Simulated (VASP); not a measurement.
# H8CS2O in VASP: further runs

H8CS2O is run at these levels: r2SCAN+D3(BJ); tasks: single point.

Program: VASP 6.6.1. These are calculated values, not measurements. Logs are shortened: lines on timing, memory, paths and dates and some standing lists are left out, and cuts for length are marked.

**1. The cell of the first run**

The cell holds a disordered packing, 36 atoms: a = 7.656 Å, b = 7.656 Å, c = 7.656 Å, α = 90.00°, β = 90.00°, γ = 90.00°.

**2. Single point, r2SCAN+D3(BJ)**

Contents of POSCAR:

```
H8CS2O
1.0
    7.6562770000      0.0000000000      0.0000000000
    0.0000000000      7.6562770000      0.0000000000
    0.0000000000      0.0000000000      7.6562770000
C O H S
3 3 24 6
Direct
    0.9775116548      0.8173946685      0.5349989296
    0.6302410427      0.3976214549      0.8232199540
    0.0861384717      0.2284791943     -0.0848715374
    1.0727407067      0.6678049919      0.5025157789
    0.6228484158      0.3042601515      0.9866283574
    0.2036498941      0.2271861376     -0.2401950713
    1.0260208715      0.9158106479      0.4442368007
    1.0537236310      0.5839652876      0.5933823972
    0.8363203160      0.7929702648      0.5202136757
    0.9990625992      0.8668834735      0.6642654125
    0.5252944741      0.3404787993      0.7464985919
    0.7144725824      0.3590517950      1.0515946589
    0.5985676851      0.5378070830      0.8426811099
    0.7534602000      0.3841684411      0.7527287741
   -0.0253648085      0.2931842722     -0.1365023758
    0.2962536491      0.1433203109     -0.2171812749
    0.0575475522      0.0992780172     -0.0382953752
    0.1341513636      0.3102552324      0.0205844172
    0.2694651722      0.7537736683      0.7510700044
    0.2951695713      0.5150545102      0.8373129656
    0.4669763124     -0.0894951946      0.1585104614
    0.4117014053      0.1529202770      0.1348044226
    0.8468737482      0.7436643162     -0.0517875725
    0.6828253471      0.6957950973      0.1474476433
    0.3204037680      0.6254606514      0.4357339736
    0.4524914655      0.4006647095      0.3987708386
    0.9399868892      0.4050532654      0.2701574146
    0.9830887780      0.1463896878      0.2839369579
    0.6676613189      1.0568060691      0.6567552350
    0.5567066082      0.8370125585      0.6585446164
    0.2546668570      0.6688368250      0.8985960147
    0.3827578339      0.0319737648      0.2579974575
    0.8578843216      0.6914326637      0.1176159118
    0.4853272681      0.5771865360      0.4134777255
    0.9963197518      0.2915777473      0.3882043453
    0.5837824311      0.9638888457      0.7814764278
```

Contents of INCAR.step1:

```
SYSTEM = H8CS2O
ALGO     = Normal         ! electronic algorithm
EDIFF    = 1E-4           ! SCF threshold, eV
ENCUT    = 520            ! plane-wave cutoff, eV
GGA      = PE             ! functional
ISMEAR   = -1             ! smearing method
LASPH    = .True.         ! aspherical terms in the spheres
LCHARG   = .False.        ! write CHGCAR
LREAL    = Auto         
LWAVE    = .True.         ! write WAVECAR
NBANDS   = 69             ! bands
NELM     = 100            ! most SCF steps
PREC     = Accurate       ! precision mode
SIGMA    = 0.02           ! smearing width, eV
```

Contents of INCAR.step2:

```
SYSTEM = H8CS2O
ALGO     = Normal         ! electronic algorithm
EDIFF    = 1E-7           ! SCF threshold, eV
ENCUT    = 520            ! plane-wave cutoff, eV
ISIF     = 2              ! what is computed and relaxed
ISMEAR   = -1             ! smearing method
ISTART   = 1            
IVDW     = 12             ! dispersion correction
LASPH    = .True.         ! aspherical terms in the spheres
LCHARG   = .True.         ! write CHGCAR
LELF     = .True.         ! ELF
LMIXTAU  = .True.       
LREAL    = Auto         
LVHAR    = .True.       
LWAVE    = .False.        ! write WAVECAR
METAGGA  = R2SCAN         ! meta-GGA
NBANDS   = 69             ! bands
NELM     = 100            ! most SCF steps
PREC     = Accurate       ! precision mode
SIGMA    = 0.02           ! smearing width, eV
VDW_A1   = 0.49484001   
VDW_A2   = 5.73083694   
VDW_S6   = 1.0          
VDW_S8   = 0.78981345
```

Contents of KPOINTS:

```
k-points
0
Gamma
  1 1 1
  0 0 0
```

Potentials or basis: VASP PAW PBE potentials, release 64 (C, O, H, S).

Run with:

```bash
cat potpaw_PBE.64/C/POTCAR potpaw_PBE.64/O/POTCAR potpaw_PBE.64/H/POTCAR potpaw_PBE.64/S/POTCAR > POTCAR
cp INCAR.step1 INCAR
mpirun -np 1 vasp_gam > vasp.out
cp INCAR.step2 INCAR
mpirun -np 1 vasp_gam > vasp.out
```

OUTCAR:

```text
SYSTEM = H8CS2O
   EDIFF = 1E-7
   ENCUT = 520
   ISIF = 2
   ISMEAR = -1
   ISTART = 1
   IVDW = 12
   LASPH = .True.
   LREAL = Auto
   METAGGA = R2SCAN
   NELM = 100
   PREC = Accurate
 IVDW          = 12

 ion  position               nearest neighbor table
   1  0.978  0.817  0.535-  10 1.07   7 1.09   9 1.10   4 1.38
   2  0.630  0.398  0.823-  11 1.09  14 1.09  13 1.11   5 1.44
   3  0.086  0.228  0.915-  15 1.06  17 1.07  18 1.09   6 1.49
   4  0.073  0.668  0.503-   8 0.96   1 1.38
   5  0.623  0.304  0.987-  12 0.96   2 1.44
   6  0.204  0.227  0.760-  16 0.97   3 1.49
   7  0.026  0.916  0.444-   1 1.09
   8  0.054  0.584  0.593-   4 0.96
   9  0.836  0.793  0.520-   1 1.10
  10  0.999  0.867  0.664-   1 1.07
  11  0.525  0.340  0.746-   2 1.09
  12  0.714  0.359  0.052-   5 0.96
[... 16 lines left out ...]
  29  0.668  0.057  0.657-  36 1.35
  30  0.557  0.837  0.659-  36 1.37
  31  0.255  0.669  0.899-  20 1.30  19 1.31
  32  0.383  0.032  0.258-  22 1.34  21 1.36
  33  0.858  0.691  0.118-  23 1.36  24 1.36
  34  0.485  0.577  0.413-  25 1.33  26 1.38
  35  0.996  0.292  0.388-  27 1.33  28 1.37
  36  0.584  0.964  0.781-  29 1.35  30 1.37

  LATTYP: Found a simple cubic cell.
 ALAT       =     7.6562770000

  Lattice vectors:

 A1 = (   7.6562770000,   0.0000000000,   0.0000000000)
 A2 = (   0.0000000000,   7.6562770000,   0.0000000000)
 A3 = (   0.0000000000,   0.0000000000,   7.6562770000)

Analysis of symmetry for initial positions (statically):
=====================================================================
 Subroutine PRICEL returns:
 Original cell was already a primitive cell.

 Routine SETGRP: Setting up the symmetry group for a
 simple cubic supercell.

 Subroutine GETGRP returns: Found  1 space group operations
 (whereof  1 operations were pure point group operations)
 out of a pool of 48 trial point group operations.

The static configuration has the point symmetry C_1 .

Analysis of symmetry for dynamics (positions and initial velocities):
=====================================================================
 Subroutine PRICEL returns:
 Original cell was already a primitive cell.

 Routine SETGRP: Setting up the symmetry group for a
 simple cubic supercell.

 Subroutine GETGRP returns: Found  1 space group operations
 (whereof  1 operations were pure point group operations)
 out of a pool of 48 trial point group operations.

[... 147 lines left out ...]
   NSW    =      0    number of steps for IOM
   IBRION =     -1    ionic relax: 0-MD 1-quasi-New 2-CG
   NFREE  =      0    steps in history (QN), initial steepest desc. (CG)
   ISIF   =      2    stress and relaxation
   ISYM   =      2    0-nonsym 1-usesym 2-fastsym
   POTIM  = 0.5000    time-step for ionic-motion
   TEBEG  =    0.0;   TEEND  =   0.0 temperature during run
   PSTRESS=    0.0 pullay stress
   NELECT =      90.0000    total number of electrons
   NUPDOWN=      -1.0000    fix difference up-down
   EMIN   =  10.00;   EMAX   =-10.00  energy-range for DOS
   EFERMI =   0.00;   METHOD = LEGACY
   ISMEAR =    -1;   SIGMA  =   0.02  broadening in eV -4-tet -1-fermi 0-gaus
   EFERMI_NEDOS =   21; number of points for ismear=-14 and -15
   IALGO  =     38    algorithm
   IMIX   =      4    mixing-type and parameters
     AMIX     =   0.40;   BMIX     =  1.00
     AMIX_MAG =   1.60;   BMIX_MAG =  1.00
  volume/ion in A,a.u.               =      12.47        84.13
  Fermi-wavevector in a.u.,A,eV,Ry     =   0.958234  1.810799 12.493026  0.918211
  Thomas-Fermi vector in A             =   2.087323
   LORBIT       =      0    0 simple, 1 ext, 2 COOP (PROOUT), +10 PAW based schemes
   METAGGA = R2SCAN    functional components
   LHFCALC =     F    Hartree Fock is set to
   AEXX    =    0.0000 exact exchange contribution
   IVDW    =    12    specifies the selected vdW correction
   LEPSILON=     F    determine dielectric tensor
   LRPA    =     F    only Hartree local field effects (RPA)
 non-spin polarized calculation
  energy-cutoff  :      520.00
  volume of cell :      448.80
 maximum number of plane-waves:      6027
 NGX is ok and might be reduce to    60
   NGX = 29   NGY = 29   NGZ = 29

 number of electron      89.9999994 magnetization

 Free energy of the ion-electron system (eV)
  ---------------------------------------------------
  ext. energy  EPLUGINS =         0.00000000
  ---------------------------------------------------
  free energy    TOTEN  =      -188.67457699 eV

  energy without entropy =     -188.67457699  energy(sigma->0) =     -188.67457699

 E-fermi :  -1.4683     XC(G=0):  -7.4501

 val. band max:       -1.9479394266   @ k =   0.0000   0.0000   0.0000
 cond. band min:       2.8425949709   @ k =   0.0000   0.0000   0.0000
 fundamental gap:      4.7905343975
 Fermi energy:        -1.4682674952

 k-point     1 :       0.0000    0.0000    0.0000
  band No.  band energies     occupation
      1     -23.4491      2.00000
      2     -22.7841      2.00000
      3     -22.1757      2.00000
      4     -15.4534      2.00000
      5     -15.1457      2.00000
      6     -15.0480      2.00000
[... 49 lines left out ...]
     56       5.3738      0.00000
     57       5.4570      0.00000
 [bands above 57 left out]

------------------------ aborting loop because EDIFF is reached ----------------------------------------

 Edisp (eV)   -1.07602

 E8    (eV) :    -0.2152

  FORCE on cell =-STRESS in cart. coord.  units (eV):
  Direction    XX          YY          ZZ          XY          YZ          ZX
  --------------------------------------------------------------------------------------
  -------------------------------------------------------------------------------------
  Total       1.73970     0.74098     0.67006    -2.53097    -0.83988     2.49254
  in kB       6.21059     2.64523     2.39205    -9.03534    -2.99830     8.89816
  external pressure =        3.75 kB  Pullay stress =        0.00 kB

 VOLUME and BASIS-vectors are now :
 -----------------------------------------------------------------------------
  energy-cutoff  :      520.00
  volume of cell :      448.80
      direct lattice vectors                 reciprocal lattice vectors
     7.656277000  0.000000000  0.000000000     0.130611784  0.000000000  0.000000000
     0.000000000  7.656277000  0.000000000     0.000000000  0.130611784  0.000000000
     0.000000000  0.000000000  7.656277000     0.000000000  0.000000000  0.130611784

 POSITION                                       TOTAL-FORCE (eV/Angst)
 -----------------------------------------------------------------------------------
      7.48410      6.25820      4.09610        -0.846098      0.929182     -0.291426
      4.82530      3.04430      6.30280        -1.100167      0.365636      0.121912
      0.65950      1.74930      7.00648         1.246436      0.535691     -1.507778
      0.55692      5.11290      3.84740         0.935771     -1.120736     -0.635148
      4.76870      2.32950      7.55390         0.275506      0.292285     -0.792173
      1.55920      1.73940      5.81728        -0.539727     -0.184090      1.435246
[... 28 lines left out ...]
      7.62810      2.23240      2.97220         0.190015     -0.865949      0.205649
      4.46960      7.37980      5.98320         0.071081     -0.337807     -0.949071
 -----------------------------------------------------------------------------------
    total drift:                                0.005546      0.001539     -0.009663

  FREE ENERGIE OF THE ION-ELECTRON SYSTEM (eV)
  ---------------------------------------------------
  free  energy   TOTEN  =      -189.7505945500 eV

  energy  without entropy=     -189.7505945500  energy(sigma->0) =     -189.75059455
```

Run time: 6.1 min. Hardware: 1 thread of AMD EPYC 7R43 (Zen 3), shared host; peak memory 0.51 GiB.

What came out:

| Quantity | Value |
| --- | --- |
| Free energy | -189.7506 eV |
| Pressure | 0.4 GPa |
| Largest force | 2.028 eV/Å |
| Band gap on the k mesh | 4.79 eV |
| Dispersion energy per atom | -0.030 eV |

Forces on the atoms (eV/Å):
```
C   -0.846  0.929 -0.291
C   -1.100  0.366  0.122
C    1.246  0.536 -1.508
O    0.936 -1.121 -0.635
O    0.276  0.292 -0.792
O   -0.540 -0.184  1.435
H   -0.345 -0.039 -0.092
H   -0.020 -0.340  0.380
H    0.164  0.231 -0.226
H    0.118  0.326  0.876
H    0.079  0.138 -0.291
H    0.340  0.054  0.855
H    0.292 -0.581 -0.077
H    0.133 -0.123  0.066
H   -1.021  0.126 -0.115
H    0.077  0.069 -0.048
H   -0.102 -0.577  0.091
H    0.456 -0.027  0.162
H    0.142  0.172 -0.800
H    0.206 -0.892 -0.659
H   -0.296  0.342  0.418
H    0.073  0.181  0.042
H   -0.148 -0.154  0.503
H    0.418  0.037 -0.168
H   -0.692 -0.017  0.031
H    0.006  0.895  0.129
H   -0.154  0.169 -0.468
H   -0.051  0.673  0.311
H   -0.073  0.091  0.350
H    0.001  0.257  0.556
S   -0.442  0.674  1.525
S    0.202 -0.529 -0.427
S   -0.332  0.122 -0.339
S    0.735 -0.892 -0.173
S    0.190 -0.866  0.206
S    0.071 -0.338 -0.949
```

Caveat: the k points lie up to 0.82 Å⁻¹ apart; the PAW data sets were made with another functional, which shifts forces and pressure a little.

(Part 1 of 2 ends here.)
